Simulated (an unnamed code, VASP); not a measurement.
## Two plane-wave programs on Bi

The input INCAR:

```
SYSTEM = Bi
  ALGO = Fast
  EDIFF = 1E-6
  ENCUT = 520
  GGA = PS
  ISIF = 2
  ISMEAR = 0
  LASPH = .True.
  LCHARG = .False.
  LREAL = .False.
  LWAVE = .False.
  NBANDS = 22
  NELM = 60
  PREC = Accurate
  SIGMA = 0.1
```

File KPOINTS:

```
k-points
0
Gamma
  12 12 12
  0 0 0
```

File POSCAR:

```
Bi
1.0
    2.2622621274      1.3061176482      3.8842990891
   -2.2622621274      1.3061176482      3.8842990891
    0.0000000000     -2.6122352964      3.8842990891
Bi
2
Direct
    0.2366973713      0.2366973713      0.2366973713
    0.7633026287      0.7633026287      0.7633026287
```

Input for the unnamed code:

```yaml
crystal:
  lattice:
    - [2.2622621274, 1.3061176482, 3.8842990891]
    - [-2.2622621274, 1.3061176482, 3.8842990891]
    - [0.0, -2.6122352964, 3.8842990891]
  atoms:
    - { symbol: Bi, position: [0.2366973713, 0.2366973713, 0.2366973713] }
    - { symbol: Bi, position: [0.7633026287, 0.7633026287, 0.7633026287] }
basis:
  ecutwfc: 420
kpoints:
  mp_grid: { grid: [12, 12, 12] }
  band_path:
    path:
      - [[0.0, 0.0, 0.0], [0.5, 0.5, 0.5], [0.75795474, 0.24204526, 0.5]]
      - [[0.5, -0.24204526, 0.24204526], [0.5, 0.0, 0.0], [0.0, 0.0, 0.0], [0.37102263, -0.37102263, 0.0]]
      - [[0.62897737, 0.0, 0.37102263], [0.5, 0.0, 0.5], [0.0, 0.0, 0.0]]
    npoints: 14
hamiltonian:
  xc: pbesol
scf:
  occupations: { method: gaussian, width: 0.1 }
  n_extra_bands: 6
output:
  forces: true
  stress: true
  eigenvalues: true
  populations: true
  dos: { projected: true, de: 0.02, nscf_kmesh: { grid: [18, 18, 18] } }
  bader: true
```

Alike in both runs: task single point; functional PBEsol; k mesh 12 × 12 × 12; occupations gaussian, width 0.1 eV; no spin polarisation.

|  | VASP | unnamed code |
| --- | --- | --- |
| version | VASP 6.6.1 | unnamed code |
| potentials or method | VASP PAW PBE potentials, release 64 (Bi_d) | scalar-relativistic, plane waves, PAW |
| plane-wave cutoff (eV) | 520 | 420 |
| valence electrons in the cell | 30 | 30 |

The unnamed code gave:

- gap on the k mesh at the Fermi level (eV): none
- pressure (GPa): 0.0
- rms of the force components (eV/Å): 0.001

Problem. What did VASP give for the same quantities?

Solution. gap on the k mesh at the Fermi level (eV): none; pressure (GPa): -0.1; rms of the force components (eV/Å): 0.004.

VASP's potentials were made for PBE, not for PBEsol. Atom by atom the forces differ by 0.005 eV/Å (rms over components). A gap of «none» marks a metal or a gap that the smearing closes.

Spin-orbit coupling is off throughout.

Time and hardware:

|  | unnamed code | VASP |
| --- | --- | --- |
| wall time | 57 s | not given |
| run on | 1 thread | 1 core |
| processor | Arm Neoverse V2 | Intel Xeon 6975P-C (Granite Rapids) |
| launch command | `dft run input.yaml --threads 1 --pin off --max-ram 2560MiB --backend cpu --events-out ev --progress --plain --runs-dir out` | `mpirun -np 1 vasp_std > vasp.out` |

Each time is that of a single run on a shared host, so it is rough. A run may also have computed things that aren't shown. The unnamed code was a development build. These times show the scale of the cost.
